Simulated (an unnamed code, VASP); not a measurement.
# One calculation of PbS, two programs

```
CELL_PARAMETERS angstrom
3.63513 0.00000 0.00000
0.00000 3.63513 0.00000
0.00000 0.00000 3.63513
ATOMIC_POSITIONS crystal
Pb 0.00000 0.00000 0.00000
S 0.50000 0.50000 0.50000
```

Alike in both runs: task single point; functional r2SCAN; k mesh 6 × 6 × 6; occupations fermi-dirac, width 0.02 eV; collinear spin.

```csv
,VASP,unnamed code
version,VASP 6.6.1,unnamed code
potentials or method,"VASP PAW PBE potentials, release 64 (Pb_d, S)",plane waves
plane-wave cutoff (eV),520,500
valence electrons in the cell,20,20
```

|  | VASP | unnamed code | unnamed code less VASP |
| --- | --- | --- | --- |
| gap on the k mesh at the Fermi level (eV) | none | none | - |
| pressure (GPa) | 0.0 | 0.0 | 0.00 |

VASP's potentials were made for PBE, not for r2SCAN. A gap of «none» marks a metal or a gap that the smearing closes. With one functional, cell and mesh, what is left measures potentials, basis and numerics. The unnamed code's warnings: moment headroom below auto, seeded moment not kept, stability check not made.

Spin-orbit coupling is off throughout.

Cost of the runs:

- unnamed code: 4.5 s of wall time on 4 threads of an Arm Neoverse N1, started by `dft run input.yaml --threads 4 --pin off --max-ram 3686MiB --backend cpu --events-out ev --progress --plain --runs-dir out`.

Each run was timed once on a shared host, so it is rough. A time includes anything else that the run computed. The unnamed code was a development build.
